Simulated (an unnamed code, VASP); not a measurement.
# Si in VASP and in the unnamed code

Contents of INCAR:

```
PREC = Accurate
ENCUT = 600
EDIFF = 1E-6
ISMEAR = 0
SIGMA = 0.1
LREAL = False
LASPH = True
NELM = 100
ALGO = Normal
ISIF = 3
LWAVE = False
LCHARG = False
GGA = CA
IBRION = 2
NSW = 80
EDIFFG = -0.01
```

The input KPOINTS:

```
regular mesh
0
Gamma
  12 12 12
```

The input POSCAR:

```
Si
1.0
    1.9316135311      1.1152175920      5.8337309291
   -1.9316135311      1.1152175920      5.8337309291
    0.0000000000     -2.2304351844      5.8337309290
Si
4
Direct
    0.9287050504      0.9287050504      0.9287050504
    0.2231227654      0.2231227654      0.2231227654
    0.7768772346      0.7768772346      0.7768772346
    0.0712949496      0.0712949496      0.0712949496
```

Input for the unnamed code:

```yaml
crystal:
  lattice:
    - [1.9316135311, 1.115217592, 5.8337309291]
    - [-1.9316135311, 1.115217592, 5.8337309291]
    - [0.0, -2.2304351844, 5.833730929]
  atoms:
    - { symbol: Si, position: [0.9287050504, 0.9287050504, 0.9287050504] }
    - { symbol: Si, position: [0.2231227654, 0.2231227654, 0.2231227654] }
    - { symbol: Si, position: [0.7768772346, 0.7768772346, 0.7768772346] }
    - { symbol: Si, position: [0.0712949496, 0.0712949496, 0.0712949496] }
basis:
  ecutwfc: 420
kpoints:
  mp_grid: { grid: [12, 12, 12] }
hamiltonian:
  xc: lda
scf:
  occupations: { method: gaussian, width: 0.1 }
output:
  forces: true
  stress: true
  eigenvalues: true
relax:
  adjacent_minimum: "off"
  f_tol: 0.01
  max_steps: 60
  cell: { stress_tol: 0.1 }
```

Alike in both runs: task relaxation of cell and atoms; functional LDA; k mesh 12 × 12 × 12; occupations gaussian, width 0.1 eV; no spin polarisation.

```csv
,VASP,unnamed code
version,VASP 6.6.1,unnamed code
potentials or method,"VASP PAW LDA potentials, release 64 (Si)","scalar-relativistic, plane waves, PAW"
plane-wave cutoff (eV),600,420
valence electrons in the cell,16,16
```

|  | VASP | unnamed code | unnamed code less VASP |
| --- | --- | --- | --- |
| gap on the k mesh at the Fermi level, each at its own relaxed structure (eV) | none | none | - |
| relaxed volume (Å³/atom) | 18.92 | 18.91 | -0.011 |
| relaxed length of the cell vector where the two differ most in proportion (Å) | 6.191 | 6.185 | -0.0056 |

LDA's correlation is that of Perdew and Zunger in VASP and of Perdew and Wang (1992) in the unnamed code. A gap of «none» marks a metal or a gap that the smearing closes.

Run times:

- unnamed code: 65 s of wall time on 1 thread of an Intel Xeon Platinum 8488C (Sapphire Rapids), started by `dft run input.yaml --threads 1 --pin off --max-ram 2560MiB --backend cpu --events-out ev --progress --plain --runs-dir out`.

Each time is that of a single run on a host shared with other jobs, which can slow it. The unnamed code's time covers its whole relaxation, of 7 steps. The unnamed code was a development build. These times show the scale of the cost.
